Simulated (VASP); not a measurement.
# Ge2Pt3 (P-4m2) in VASP: notebook

Runs on Ge2Pt3. Level: PBE. Tasks: relaxation of cell and atoms, relaxation of shape and atoms at fixed volume.

All numbers are computed with VASP 6.6.1; they aren't measurements. Logs are shortened: lines on timing, memory, paths and dates and some standing lists are left out, and cuts for length are marked.

### 1 The cell of the first run

Symmetry: P-4m2, No. 115, tetragonal system. The conventional cell has a = 3.636 Å, b = 3.636 Å, c = 6.447 Å, α = 90.00°, β = 90.00°, γ = 90.00°. Within 3.2 Å of Ge (site symmetry 2mm) lie 7 Pt at 2.45 to 2.66 Å. Within 3.2 Å of Pt (site symmetry -4m2) lie 4 Ge at 2.45 Å and 4 Pt at 2.96 Å. Pt (site symmetry 2mm) has 5 Ge at 2.47 to 2.66 Å and 6 Pt at 2.96 to 3.12 Å within 3.3 Å.

The cell was generated, and may not be a known phase.

### 2 Relaxation of cell and atoms, PBE

File INCAR:

```
SYSTEM = Ge2Pt3
ALGO = Normal
EDIFF = 1E-7
EDIFFG = -0.01
ENCUT = 500
GGA = PE
GGA_COMPAT = .FALSE.
IBRION = 2
ISIF = 3
ISMEAR = 0
LASPH = .TRUE.
LCHARG = .FALSE.
LREAL = .FALSE.
LWAVE = .FALSE.
NELM = 120
NELMIN = 4
NSW = 100
PREC = Accurate
SIGMA = 0.1
```

File KPOINTS:

```
k-points
0
G
  8 8 6
  0 0 0
```

File POSCAR:

```
Ge2Pt3
1.0
    3.6356156786      0.0000000000      0.0000000000
    0.0000000000      3.6356156786      0.0000000000
    0.0000000000      0.0000000000      6.4473775879
Ge Pt
2 3
Direct
    0.5000000000      0.0000000000      0.2543774510
    0.0000000000      0.5000000000      0.7456225490
    0.0000000000      0.0000000000      0.0000000000
    0.5000000000      0.0000000000      0.6373902497
    0.0000000000      0.5000000000      0.3626097503
```

Potentials or basis: VASP PAW PBE potentials, release 64 (Ge_d, Pt).

Run with:

```sh
$ cat potpaw_PBE.64/Ge_d/POTCAR potpaw_PBE.64/Pt/POTCAR > POTCAR
$ mpirun -np 1 vasp_std > vasp.out
```

OUTCAR:

```text
SYSTEM = Ge2Pt3
   EDIFF = 1E-7
   EDIFFG = -0.01
   ENCUT = 500
   GGA = PE
   IBRION = 2
   ISIF = 3
   ISMEAR = 0
   LASPH = .TRUE.
   LREAL = .FALSE.
   NELM = 120
   NELMIN = 4
   NSW = 100
   PREC = Accurate

 ion  position               nearest neighbor table
   1  0.500  0.000  0.254-   3 2.45   3 2.45   4 2.47   5 2.66   5 2.66   5 2.66   5 2.66
   2  0.000  0.500  0.746-   3 2.45   3 2.45   5 2.47   4 2.66   4 2.66   4 2.66   4 2.66
   3  0.000  0.000  0.000-   1 2.45   2 2.45   2 2.45   1 2.45   4 2.96   5 2.96   5 2.96   4 2.96

   4  0.500  0.000  0.637-   1 2.47   2 2.66   2 2.66   2 2.66   2 2.66   3 2.96   3 2.96   5 3.12
                             5 3.12   5 3.12   5 3.12
   5  0.000  0.500  0.363-   2 2.47   1 2.66   1 2.66   1 2.66   1 2.66   3 2.96   3 2.96   4 3.12
                             4 3.12   4 3.12   4 3.12

  LATTYP: Found a simple tetragonal cell.
 ALAT       =     3.6356156786
 C/A-ratio  =     1.7733936031

  Lattice vectors:

 A1 = (   3.6356156786,   0.0000000000,   0.0000000000)
 A2 = (   0.0000000000,   3.6356156786,   0.0000000000)
 A3 = (   0.0000000000,   0.0000000000,   6.4473775879)

Analysis of symmetry for initial positions (statically):
=====================================================================
 Subroutine PRICEL returns:
 Original cell was already a primitive cell.

 Routine SETGRP: Setting up the symmetry group for a
 simple tetragonal supercell.

 Subroutine GETGRP returns: Found  8 space group operations
 (whereof  8 operations were pure point group operations)
 out of a pool of 16 trial point group operations.

The static configuration has the point symmetry D_2d.

Analysis of symmetry for dynamics (positions and initial velocities):
=====================================================================
 Subroutine PRICEL returns:
 Original cell was already a primitive cell.

 Routine SETGRP: Setting up the symmetry group for a
 simple tetragonal supercell.

 Subroutine GETGRP returns: Found  8 space group operations
 (whereof  8 operations were pure point group operations)
 out of a pool of 16 trial point group operations.

The dynamic configuration has the point symmetry D_2d.

 Subroutine INISYM returns: Found  8 space group operations
 (whereof  8 operations are pure point group operations),
 and found     1 'primitive' translations

----------------------------------------------------------------------------------------

[... 107 lines left out ...]
   TEBEG  =    0.0;   TEEND  =   0.0 temperature during run
   PSTRESS=    0.0 pullay stress
   NELECT =      58.0000    total number of electrons
   NUPDOWN=      -1.0000    fix difference up-down
   EMIN   =  10.00;   EMAX   =-10.00  energy-range for DOS
   EFERMI =   0.00;   METHOD = LEGACY
   ISMEAR =     0;   SIGMA  =   0.10  broadening in eV -4-tet -1-fermi 0-gaus
   EFERMI_NEDOS =   21; number of points for ismear=-14 and -15
   IALGO  =     38    algorithm
   IMIX   =      4    mixing-type and parameters
     AMIX     =   0.40;   BMIX     =  1.00
     AMIX_MAG =   1.60;   BMIX_MAG =  1.00
  volume/ion in A,a.u.               =      17.04       115.02
  Fermi-wavevector in a.u.,A,eV,Ry     =   1.440029  2.721260 28.214166  2.073683
  Thomas-Fermi vector in A             =   2.558818
   LORBIT       =      0    0 simple, 1 ext, 2 COOP (PROOUT), +10 PAW based schemes
   GGA     = PE    functional components
   LHFCALC =     F    Hartree Fock is set to
   AEXX    =    0.0000 exact exchange contribution
   IVDW    =     0    specifies the selected vdW correction
   LEPSILON=     F    determine dielectric tensor
   LRPA    =     F    only Hartree local field effects (RPA)
 conjugate gradient relaxation of ions
 non-spin polarized calculation
 Gauss-broadening in eV      SIGMA  =   0.10
  energy-cutoff  :      500.00
  volume of cell :       85.22
 maximum number of plane-waves:      2200
 NGX is ok and might be reduce to    28
   NGX = 13   NGY = 13   NGZ = 23

--------------------------------------- Ionic step        1  -------------------------------------------

 number of electron      58.0000031 magnetization

 Free energy of the ion-electron system (eV)
  ---------------------------------------------------
  ext. energy  EPLUGINS =         0.00000000
  ---------------------------------------------------
  free energy    TOTEN  =       -29.26805355 eV

  energy without entropy =      -29.26422629  energy(sigma->0) =      -29.26613992

------------------------ aborting loop because EDIFF is reached ----------------------------------------

  FORCE on cell =-STRESS in cart. coord.  units (eV):
  Direction    XX          YY          ZZ          XY          YZ          ZX
  --------------------------------------------------------------------------------------
  -------------------------------------------------------------------------------------
  Total       -0.2223098     -0.2223098      0.2167336      0.0000000      0.0000000      0.0000000
  in kB       -4.1795556     -4.1795556      4.0747204      0.0000000      0.0000000      0.0000000
  external PRESSURE =      -1.4281303 kB  Pullay stress =       0.0000000 kB
[... 182 lines left out ...]
--------------------------------------- Ionic step        6  -------------------------------------------

 number of electron      58.0000023 magnetization

 Free energy of the ion-electron system (eV)
  ---------------------------------------------------
  ext. energy  EPLUGINS =         0.00000000
  ---------------------------------------------------
  free energy    TOTEN  =       -29.26911013 eV

  energy without entropy =      -29.26542760  energy(sigma->0) =      -29.26726886

 E-fermi :   9.0718     XC(G=0): -12.2239

 val. band max:        9.0142514653   @ k =   0.5000   0.0000   0.0000
 cond. band min:       9.0826782723   @ k =   0.1250   0.1250   0.1667
 fundamental gap:      0.0684268071
 Fermi energy:         9.0717820611

 k-point     1 :       0.0000    0.0000    0.0000
  band No.  band energies     occupation
      1     -16.0575      2.00000
      2     -16.0544      2.00000
      3     -16.0425      2.00000
      4     -16.0399      2.00000
      5     -16.0134      2.00000
      6     -16.0134      2.00000
[... 877 lines left out ...]
     33      12.8607      0.00000
     34      14.5856      0.00000

 [... further k-points ...]

------------------------ aborting loop because EDIFF is reached ----------------------------------------

  FORCE on cell =-STRESS in cart. coord.  units (eV):
  Direction    XX          YY          ZZ          XY          YZ          ZX
  --------------------------------------------------------------------------------------
  -------------------------------------------------------------------------------------
  Total        0.0016254      0.0016254      0.0069926      0.0000000      0.0000000      0.0000000
  in kB        0.0306173      0.0306173      0.1317170      0.0000000      0.0000000      0.0000000
  external PRESSURE =       0.0643172 kB  Pullay stress =       0.0000000 kB
[... 20 lines left out ...]
  FREE ENERGIE OF THE ION-ELECTRON SYSTEM (eV)
  ---------------------------------------------------
  free  energy   TOTEN  =       -29.2691101258 eV

  energy  without entropy=      -29.2654276016  energy(sigma->0) =      -29.26726886

 reached required accuracy - stopping structural energy minimisation
```

OSZICAR:

```text
N       E                     dE             d eps       ncg     rms          rms(c)
DAV:   1     0.569848122085E+03    0.56985E+03   -0.27232E+04  5164   0.391E+03
DAV:   2     0.602146993699E+02   -0.50963E+03   -0.49833E+03  4144   0.886E+02
[... 47 lines left out ...]
DAV:   1    -0.292694469681E+02   -0.37860E-03   -0.26081E-02  4778   0.111E+00    0.121E-01
DAV:   2    -0.292691703835E+02    0.27658E-03   -0.12125E-03  4466   0.297E-01    0.544E-02
DAV:   3    -0.292691235968E+02    0.46787E-04   -0.97378E-05  5364   0.100E-01    0.272E-02
DAV:   4    -0.292691093156E+02    0.14281E-04   -0.33099E-05  5912   0.519E-02    0.662E-03
DAV:   5    -0.292691097021E+02   -0.38654E-06   -0.50871E-06  4828   0.247E-02    0.379E-03
DAV:   6    -0.292691100396E+02   -0.33752E-06   -0.31758E-07  3206   0.604E-03    0.126E-03
DAV:   7    -0.292691101258E+02   -0.86209E-07   -0.65354E-08  2174   0.286E-03
   6 F= -.29269110E+02 E0= -.29267269E+02  d E =-.417582E-04
```

CONTCAR:

```text
Ge2Pt3
   1.00000000000000
     3.6262502939477215    0.0000000000000000    0.0000000000000000
     0.0000000000000000    3.6262502939477215   -0.0000000000000000
     0.0000000000000000    0.0000000000000000    6.4682991984678289
  Ge              Pt
     2     3
Direct
     0.5000000000000000    0.0000000000000000    0.2540981636132695
     0.0000000000000000    0.5000000000000000    0.7459018363867306
     1.0000000000000000    0.0000000000000000    0.0000000000000000
     0.5000000000000000    1.0000000000000000    0.6374165494812501
     1.0000000000000000    0.5000000000000000    0.3625834505187498

  0.00000000E+00  0.00000000E+00  0.00000000E+00
  0.00000000E+00  0.00000000E+00  0.00000000E+00
  0.00000000E+00  0.00000000E+00  0.00000000E+00
  0.00000000E+00  0.00000000E+00  0.00000000E+00
  0.00000000E+00  0.00000000E+00  0.00000000E+00
```

Run time: 12 min. Hardware: 1 thread of Oxide Virtual Turin-like, shared host; peak memory 0.26 GiB.

What came out:

```
Free energy                           : -29.2691 eV
Relaxed volume                        : 17.01 Å³/atom
Relaxed cell                          : a = 3.626 Å, b = 3.626 Å, c = 6.468 Å, α = 90.00°, β = 90.00°, γ = 90.00°
Space group after relaxing (to 0.1 Å) : P-4m2 (No. 115)
Energy gained by relaxing             : 0.2 meV/atom
Ionic steps                           : 6
Pressure after relaxing               : 0.0 GPa
Largest force after relaxing          : 0.006 eV/Å
Band gap on the k mesh                : zero (bands 29 and 30 overlap by 2.14 eV)
```

Forces on the atoms (eV/Å):
```
Ge   0.000  0.000 -0.006
Ge   0.000  0.000  0.006
Pt   0.000  0.000  0.000
Pt   0.000  0.000 -0.005
Pt   0.000  0.000  0.005
```

The path:
```csv
step,energy change (eV),largest force (eV/Å),pressure (GPa),volume (Å³)
1,0.0000,0.0640,-0.14,85.22
2,-0.0009,0.0189,0.08,85.03
3,-0.0010,0.0171,0.07,85.04
4,-0.0010,0.0156,-0.08,85.11
5,-0.0010,0.0159,-0.07,85.11
6,-0.0011,0.0058,0.01,85.06
```

Final structure:
```xyz
5
Lattice="3.6263 0.0000 0.0000 0.0000 3.6263 0.0000 0.0000 0.0000 6.4683" Properties=species:S:1:pos:R:3 pbc="T T T"
Ge    1.8131    0.0000    1.6436
Ge    0.0000    1.8131    4.8247
Pt    3.6262    0.0000    0.0000
Pt    1.8131    3.6262    4.1230
Pt    3.6262    1.8131    2.3453
```

Caveat: spin-orbit coupling is left out, which moves the levels of the heavy elements.

(Continued in part 2 of 2.)

The gap in the log of VASP goes by the Fermi energy; the results here count the filled bands.